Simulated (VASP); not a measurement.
# KLaSe2 (I4_1/amd) in VASP: a series of runs, part 3 of 3

VASP 6.6.1. Earlier steps stand in the parts before.

## Step 4: Single point, PBE

This run uses another cell than the first one, of 31.90 Å³/atom.

Contents of INCAR:

```
SYSTEM = KLaSe2
PREC = Accurate
ENCUT = 520
EDIFF = 1E-6
ISMEAR = -1
SIGMA = 0.02
LREAL = .FALSE.
LASPH = .TRUE.
NELM = 80
ALGO = Normal
ISIF = 2
LWAVE = .FALSE.
LCHARG = .FALSE.
GGA = PE
NBANDS = 42
```

Contents of KPOINTS:

```
Automatic mesh
0
G
  6 6 6
  0 0 0
```

Contents of POSCAR:

```
KLaSe2
1.0
   -3.1261167624      3.1261167624      6.5282429884
    3.1261167624     -3.1261167624      6.5282429884
    3.1261167624      3.1261167624     -6.5282429884
K Se La
2 4 2
Direct
    0.7500000000      0.2500000000      0.5000000000
    0.0000000000      0.0000000000      0.0000000000
    0.4783482451     -0.0216517549      0.5000000000
    0.7283482451      0.7283482451      0.0000000000
    0.0216517549      0.5216517549      0.5000000000
    0.2716517549      0.2716517549      0.0000000000
    0.2500000000      0.7500000000      0.5000000000
    0.5000000000      0.5000000000      0.0000000000
```

Potentials or basis: VASP PAW PBE potentials, release 64 (K_sv, Se, La).

Started as:

```console
cat potpaw_PBE.64/K_sv/POTCAR potpaw_PBE.64/Se/POTCAR potpaw_PBE.64/La/POTCAR > POTCAR
mpirun -np 1 vasp_std > vasp.out
```

OUTCAR:

```text
SYSTEM = KLaSe2
   PREC = Accurate
   ENCUT = 520
   EDIFF = 1E-6
   ISMEAR = -1
   LREAL = .FALSE.
   LASPH = .TRUE.
   NELM = 80
   ISIF = 2
   GGA = PE

 ion  position               nearest neighbor table
   1  0.750  0.250  0.500-   6 3.14   4 3.14   6 3.14   4 3.14
   2  0.000  0.000  0.000-   5 3.14   3 3.14   5 3.14   3 3.14
   3  0.478  0.978  0.500-   7 2.98   8 3.14   2 3.14   2 3.14   8 3.14
   4  0.728  0.728  0.000-   8 2.98   1 3.14   7 3.14   1 3.14   7 3.14
   5  0.022  0.522  0.500-   7 2.98   2 3.14   8 3.14   2 3.14   8 3.14
   6  0.272  0.272  0.000-   8 2.98   7 3.14   1 3.14   7 3.14   1 3.14
   7  0.250  0.750  0.500-   3 2.98   5 2.98   4 3.14   6 3.14   6 3.14   4 3.14
   8  0.500  0.500  0.000-   4 2.98   6 2.98   5 3.14   3 3.14   5 3.14   3 3.14

  LATTYP: Found a body centered tetragonal cell.
 ALAT       =     6.2522335248
 C/A-ratio  =     2.0882914762

  Lattice vectors:

 A1 = (  -3.1261167624,   3.1261167624,   6.5282429884)
 A2 = (   3.1261167624,  -3.1261167624,   6.5282429884)
 A3 = (   3.1261167624,   3.1261167624,  -6.5282429884)

Analysis of symmetry for initial positions (statically):
=====================================================================
 Subroutine PRICEL returns:
 Original cell was already a primitive cell.

 Routine SETGRP: Setting up the symmetry group for a
 body centered tetragonal supercell.

 Subroutine GETGRP returns: Found 16 space group operations
 (whereof  8 operations were pure point group operations)
 out of a pool of 16 trial point group operations.

The static configuration has the point symmetry D_2d.
 The point group associated with its full space group is D_4h.

Analysis of symmetry for dynamics (positions and initial velocities):
=====================================================================
 Subroutine PRICEL returns:
 Original cell was already a primitive cell.

 Routine SETGRP: Setting up the symmetry group for a
 body centered tetragonal supercell.

[... 136 lines left out ...]
     AMIX     =   0.40;   BMIX     =  1.00
     AMIX_MAG =   1.60;   BMIX_MAG =  1.00
  volume/ion in A,a.u.               =      31.90       215.26
  Fermi-wavevector in a.u.,A,eV,Ry     =   1.032395  1.950944 14.501628  1.065840
  Thomas-Fermi vector in A             =   2.166591
   LORBIT       =      0    0 simple, 1 ext, 2 COOP (PROOUT), +10 PAW based schemes
   GGA     = PE    functional components
   LHFCALC =     F    Hartree Fock is set to
   AEXX    =    0.0000 exact exchange contribution
   IVDW    =     0    specifies the selected vdW correction
   LEPSILON=     F    determine dielectric tensor
   LRPA    =     F    only Hartree local field effects (RPA)
 non-spin polarized calculation
  energy-cutoff  :      520.00
  volume of cell :      255.19
 maximum number of plane-waves:      6900
 NGX is ok and might be reduce to    60
   NGX = 29   NGY = 29   NGZ = 29

 number of electron      63.9999999 magnetization

 Free energy of the ion-electron system (eV)
  ---------------------------------------------------
  ext. energy  EPLUGINS =         0.00000000
  ---------------------------------------------------
  free energy    TOTEN  =       -39.92497325 eV

  energy without entropy =      -39.92497325  energy(sigma->0) =      -39.92497325

 E-fermi :   2.5402     XC(G=0):  -8.5528

 val. band max:        2.1531409408   @ k =   0.0000   0.0000   0.0000
 cond. band min:       4.1787606822   @ k =   0.0000   0.0000   0.0000
 fundamental gap:      2.0256197415
 Fermi energy:         2.5401890075

 k-point     1 :       0.0000    0.0000    0.0000
  band No.  band energies     occupation
      1     -29.5697      2.00000
      2     -29.5538      2.00000
      3     -26.3088      2.00000
      4     -26.3034      2.00000
      5     -13.4556      2.00000
      6     -13.3230      2.00000
[... 1069 lines left out ...]
     41       5.3440      0.00000
     42       5.3751      0.00000

 [... further k-points ...]
[... 5 lines left out ...]
  --------------------------------------------------------------------------------------
  -------------------------------------------------------------------------------------
  Total        0.0461616      0.0461616     -0.0089670      0.0000000     -0.0000000      0.0000000
  in kB        0.2898178      0.2898178     -0.0562974      0.0000000     -0.0000000      0.0000000
  external PRESSURE =       0.1744461 kB  Pullay stress =       0.0000000 kB

 VOLUME and BASIS-vectors are now :
 -----------------------------------------------------------------------------
  energy-cutoff  :      520.00
  volume of cell :      255.19
      direct lattice vectors                 reciprocal lattice vectors
    -3.126116762  3.126116762  6.528242988     0.000000000  0.159942842  0.076590286
     3.126116762 -3.126116762  6.528242988     0.159942842  0.000000000  0.076590286
     3.126116762  3.126116762 -6.528242988     0.159942842  0.159942842  0.000000000

 POSITION                                       TOTAL-FORCE (eV/Angst)
 -----------------------------------------------------------------------------------
      0.00000      3.12612      3.26412        -0.000000     -0.000000     -0.000000
      0.00000      0.00000      0.00000        -0.000000     -0.000000     -0.000000
      3.12612      0.00000      6.24555         0.000000     -0.000000     -0.004394
      0.00000      0.00000      9.50967        -0.000000      0.000000     -0.004394
      3.12612      0.00000      0.28270         0.000000     -0.000000      0.004394
      0.00000      0.00000      3.54682        -0.000000      0.000000      0.004394
      3.12612      0.00000      3.26412        -0.000000     -0.000000     -0.000000
      0.00000      0.00000      6.52824        -0.000000     -0.000000     -0.000000
 -----------------------------------------------------------------------------------
    total drift:                               -0.000000     -0.000000      0.000000

  FREE ENERGIE OF THE ION-ELECTRON SYSTEM (eV)
  ---------------------------------------------------
  free  energy   TOTEN  =       -39.9249732467 eV

  energy  without entropy=      -39.9249732466  energy(sigma->0) =      -39.92497325
```

OSZICAR:

```text
N       E                     dE             d eps       ncg     rms          rms(c)
DAV:   1     0.741931359602E+03    0.74193E+03   -0.24091E+04  2520   0.175E+03
DAV:   2     0.130908105311E+03   -0.61102E+03   -0.56466E+03  3174   0.352E+02
DAV:   3    -0.208035607317E+02   -0.15171E+03   -0.14498E+03  3574   0.196E+02
DAV:   4    -0.393479818543E+02   -0.18544E+02   -0.18299E+02  4176   0.638E+01
DAV:   5    -0.407420635520E+02   -0.13941E+01   -0.13912E+01  4536   0.175E+01    0.882E+00
DAV:   6    -0.398938344820E+02    0.84823E+00   -0.58364E+00  4216   0.110E+01    0.571E+00
DAV:   7    -0.398881862930E+02    0.56482E-02   -0.12955E+00  4136   0.557E+00    0.295E+00
DAV:   8    -0.399190657294E+02   -0.30879E-01   -0.21380E-01  4744   0.319E+00    0.666E-01
DAV:   9    -0.399232033687E+02   -0.41376E-02   -0.30600E-02  4424   0.103E+00    0.295E-01
DAV:  10    -0.399243408682E+02   -0.11375E-02   -0.50465E-03  4208   0.343E-01    0.112E-01
DAV:  11    -0.399249083096E+02   -0.56744E-03   -0.17953E-03  4320   0.194E-01    0.500E-02
DAV:  12    -0.399249542434E+02   -0.45934E-04   -0.32927E-04  4240   0.775E-02    0.248E-02
DAV:  13    -0.399249724840E+02   -0.18241E-04   -0.68290E-05  3952   0.395E-02    0.515E-03
DAV:  14    -0.399249732467E+02   -0.76267E-06   -0.38814E-06  2816   0.139E-02
   1 F= -.39924973E+02 E0= -.39924973E+02  d E =-.398099E-10
```

stdout:

```text
POSCAR found type information on POSCAR K SeLa
 POSCAR found :  3 types and       8 ions
 scaLAPACK will be used
 LDA part: xc-table for (Slater+PW92), standard interpolation
 POSCAR, INCAR and KPOINTS ok, starting setup
 FFT: planning ... GRIDC
 FFT: planning ... GRID_SOFT
 FFT: planning ... GRID
 WAVECAR not read
 entering main loop
```

Run time: 9.1 min. Hardware: 1 thread of Intel Xeon Platinum 8259CL at 2.50GHz (Skylake/Cascade Lake), shared host; peak memory 0.7 GiB.

What came out:

* Free energy: -39.9250 eV
* Pressure: 0.0 GPa
* Largest force: 0.004 eV/Å
* Band gap on the k mesh: 2.03 eV

Forces in eV/Å, atoms in the order of the input:
```
K    0.000  0.000  0.000
K    0.000  0.000  0.000
Se   0.000  0.000 -0.004
Se   0.000  0.000 -0.004
Se   0.000  0.000  0.004
Se   0.000  0.000  0.004
La   0.000  0.000  0.000
La   0.000  0.000  0.000
```

Levels at points of the mesh, in eV from the valence-band top:
| k point | band 29 | band 30 | band 31 | band 32 | band 33 | band 34 | band 35 | band 36 |
| --- | --- | --- | --- | --- | --- | --- | --- | --- |
| (0.00, 0.00, 0.00) | -0.22 | -0.05 | -0.05 | 0.00 | 2.03 | 2.81 | 2.81 | 3.01 |
| (0.50, 0.00, 0.00) | -0.62 | -0.44 | -0.31 | -0.20 | 2.71 | 2.88 | 2.96 | 3.02 |
| (0.50, 0.50, 0.00) | -0.73 | -0.73 | -0.19 | -0.19 | 2.96 | 2.96 | 2.99 | 2.99 |
| (0.50, 0.50, 0.50) | -0.34 | -0.34 | -0.14 | -0.14 | 2.44 | 2.44 | 2.50 | 2.50 |

Caveat: spin-orbit coupling is left out, which moves the levels of the heavy elements. A k mesh can miss the band edges.

## Step 5: Summary

```tsv
level	cell	gap on the mesh (eV)	pressure (GPa)	largest force (eV/Å)
r2SCAN	a = 7.831 Å, angles 133.1, 133.1, 68.6°, 8 atoms, atomic positions A	2.35	-0.1	0.01
PBE	a = 7.831 Å, angles 133.1, 133.1, 68.6°, 8 atoms, atomic positions A	2.00	0.4	0.04
PBE	a = 7.884 Å, angles 133.3, 133.3, 68.2°, 8 atoms, atomic positions B	2.03	0.0	-
```

Alike in all rows: task single point; potentials or basis VASP PAW PBE potentials, release 64 (K_sv, Se, La); no spin polarisation; k mesh 6 × 6 × 6; cutoff (eV) 520; smearing fermi-dirac 0.02 eV.

Caveats: spin-orbit coupling is left out, which moves the levels of the heavy elements; the PAW data sets were made with another functional, which shifts forces and pressure a little (at least some runs).

Total energies depend on the potentials used, so only differences within one code and one set of settings carry meaning.
